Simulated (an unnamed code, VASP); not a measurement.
# Two plane-wave programs on Cu

```
Cu
1.0
    -1.47326    1.47326    1.38198
     1.47326   -1.47326    1.38198
     2.94652    2.94652    0.00000
Cu
2
Direct
  0.04734 0.83616 0.00000
  0.45266 0.66384 0.50000
```

Change from the starting cell: mode 1 frozen in at -0.440 Å and mode 5 at -0.161 Å (largest displacements).

Alike in both runs: task single point; functional PBE; k mesh 20 × 20 × 12; occupations gaussian, width 0.15 eV; no spin polarisation.

|  | VASP | unnamed code |
| --- | --- | --- |
| version | VASP 6.6.1 | unnamed code |
| potentials or method | VASP PAW PBE potentials, release 64 (Cu_sv_GW) | scalar-relativistic, plane waves, PAW |
| plane-wave cutoff (eV) | 820 | 520 |
| valence electrons in the cell | 38 | 38 |

|  | VASP | unnamed code | unnamed code less VASP |
| --- | --- | --- | --- |
| gap on the k mesh at the Fermi level (eV) | none | none | - |
| pressure (GPa) | 1.7 | 3.0 | +1.34 |
| traceless stress, the component that is largest in VASP (GPa) | -9.27 | -9.24 | +0.032 |
| rms of the force components (eV/Å) | 0.224 | 0.223 | -0.0012 |

Atom by atom the forces differ by 0.001 eV/Å (rms over components). A gap of «none» marks a metal or a gap that the smearing closes. With one functional, cell and mesh, what is left measures potentials, basis and numerics.

Cost of the runs:

- unnamed code: 53 s of wall time on 2 threads of an Arm Neoverse N1, started by `dft run input.yaml --threads 2 --pin off --max-ram 4096MiB --backend cpu --events-out ev --progress --plain --runs-dir out`.

Each time is that of a single run on a host shared with other jobs, which can slow it. A time includes anything else that the run computed. The unnamed code was a development build.
